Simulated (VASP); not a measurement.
Crystal: Hf.

```
Hf
1.0
     0.00000    2.96406    2.96406
     2.96406    0.00000    2.96406
     2.96406    2.96406    0.00000
Hf
2
Direct
  0.87500 0.87500 0.87500
  0.12500 0.12500 0.12500
```

This isn't the form of Hf at room conditions, which is hcp.

```yaml
Program: VASP 6.6.1
Task: relaxation of cell and atoms
Functional: LDA
Potentials_or_basis: VASP PAW LDA potentials, release 64 (Hf_pv)
Cutoff: 500 eV
k_mesh: 11 × 11 × 11
Occupations: fermi-dirac, width 0.05 eV
Spin: no spin polarisation
```

At the start: pressure 5.4 GPa; volume 26.04 Å³/atom.

How do energy, volume and symmetry change on relaxing?

Over 18 steps the energy falls by 56.7 meV/atom and the volume is 29.80 Å³/atom (+14.4 %); space group Fd-3m (No. 227, to 0.1 Å) before and after.

The path:
```
step  energy change (eV)  largest force (eV/Å)  pressure (GPa)  volume (Å³)
   1              0.0000                0.0000            5.40        52.08
   2             -0.1126                0.0000            0.35        58.98
   3             -0.1133                0.0000           -0.05        59.73
   4             -0.1134                0.0000            0.04        59.57
   5             -0.1134                0.0000            0.04        59.57
   6             -0.1134                0.0000            0.04        59.57
   7             -0.1134                0.0000            0.03        59.57
   8             -0.1134                0.0000            0.03        59.57
   9             -0.1134                0.0000            0.03        59.57
  10             -0.1134                0.0000            0.03        59.57
  11             -0.1134                0.0000            0.03        59.57
  12             -0.1134                0.0000            0.03        59.57
  13             -0.1134                0.0000            0.03        59.57
  14             -0.1134                0.0000            0.03        59.57
  15             -0.1134                0.0000            0.03        59.57
  16             -0.1134                0.0000            0.03        59.58
  17             -0.1134                0.0000            0.03        59.59
  18             -0.1134                0.0000            0.02        59.61
```

Final structure:
```
Hf
1.0
     0.00000    3.10040    3.10040
     3.10040    0.00000    3.10040
     3.10040    3.10040    0.00000
Hf
2
Direct
  0.87500 0.87500 0.87500
  0.12500 0.12500 0.12500
```

The LDA cell relaxation behind this (2 atoms in its input) took 2.4 min of wall time on one MPI rank of Intel Xeon (Emerald Rapids). The command was `mpirun -np 1 vasp_std > vasp.out`. The host was shared with other jobs.
